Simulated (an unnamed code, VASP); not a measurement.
**Two plane-wave programs on Al3BAs2**

```
Al B As
1.0
     3.19343    1.84373    2.90138
    -3.19343    1.84373    2.90138
     0.00000   -3.68746    2.90138
Al B As
3 1 2
Direct
  0.00000 0.50000 0.00000
  0.50000 0.00000 0.00000
  0.00000 0.00000 0.50000
  0.00000 0.00000 0.00000
  0.63646 0.63646 0.63646
  0.36354 0.36354 0.36354
```

Change from the starting cell: species swapped into the Tb2FeCo3 type (R-3m, No. 166).

Alike in both runs: functional PBE; k mesh 12 × 12 × 12; occupations gaussian, width 0.1 eV; no spin polarisation.

The unnamed code relaxed the structure, and its values are those at the end. VASP's run is a single point on that final structure, the one shown.

|  | VASP | unnamed code |
| --- | --- | --- |
| version | VASP 6.6.1 | unnamed code |
| potentials or method | VASP PAW PBE potentials, release 64 (Al, B, As) | scalar-relativistic, plane waves, PAW |
| plane-wave cutoff (eV) | 520 | 420 |
| valence electrons in the cell | 22 | 42 |

The unnamed code gave:

| Item | Value |
| --- | --- |
| gap on the k mesh at the Fermi level (eV) | none |
| pressure (GPa) | 0.0 |
| rms of the force components (eV/Å) | 0.001 |

Problem. Estimate VASP's values.

Solution. gap on the k mesh at the Fermi level (eV): none; pressure (GPa): 0.2; rms of the force components (eV/Å): 0.011.

A gap of «none» marks a metal or a gap that the smearing closes. With one functional, cell and mesh, what is left measures potentials, basis and numerics. VASP's potentials hold 22 valence electrons a cell and the unnamed code's 42, so a difference there can come from the potentials and not from the codes.

How long it took:

- unnamed code: 175 s of wall time on 1 thread of an Intel Xeon at 2.7 GHz, started by `dft run input.yaml --threads 1 --pin off --max-ram 2560MiB --backend cpu --events-out ev --progress --plain --runs-dir out`.

Each time is that of a single run on a shared host, so it is rough. The unnamed code's time covers its whole relaxation, of 6 steps. The unnamed code was a development build.
